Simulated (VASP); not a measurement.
Here is a VASP 6.6.1 calculation.

INCAR

```
PREC = Accurate ; ENCUT = 520
EDIFF = 1E-8 ; ISMEAR = -1
SIGMA = 0.03 ; LREAL = F
LASPH = T ; NELM = 60
ALGO = Normal ; ISIF = 2
LWAVE = F ; LCHARG = F
GGA = PE ; LEFG = T
ISYM = 0 ; NBANDS = 18
```

The input KPOINTS:

```
regular mesh
0
Gamma
  12 12 16
```

File POSCAR:

```
Si2Mo
1.0
   -1.6000000000      1.6000000000      3.9305000000
    1.6000000000     -1.6000000000      3.9305000000
    1.6000000000      1.6000000000     -3.9305000000
Si Mo
2 1
Direct
    0.3330000000      0.3330000000      0.0000000000
    0.6670000000      0.6670000000      0.0000000000
    0.0000000000      0.0000000000      0.0000000000
```

Potentials or basis: VASP PAW PBE potentials, release 64 (Si, Mo_sv).

Run with:

```sh
$ cat potpaw_PBE.64/Si/POTCAR potpaw_PBE.64/Mo_sv/POTCAR > POTCAR
$ mpirun -np 1 vasp_std > vasp.out
```

Task: Estimate the largest force.

Result: 0.279 eV/Å.

Task: Predict the band gap on the k mesh.

Result: Zero (bands 11 and 12 overlap by 1.01 eV).

Task: Estimate the pressure.

Result: 2.4 GPa.

Stress tensor (GPa, compression positive):
```
 2.80  0.01 -0.01
 0.01  2.80 -0.01
-0.01 -0.01  1.57
```

Caveat: without QUAD_EFG the Cq values of the log hold for a quadrupole moment of 1 mb, not for the nuclei.

Run time: the VASP run behind this (3 atoms in its input) took 29 min of wall time on one MPI rank of virtual AMD Turin. The host was shared with other jobs, which can slow a run.
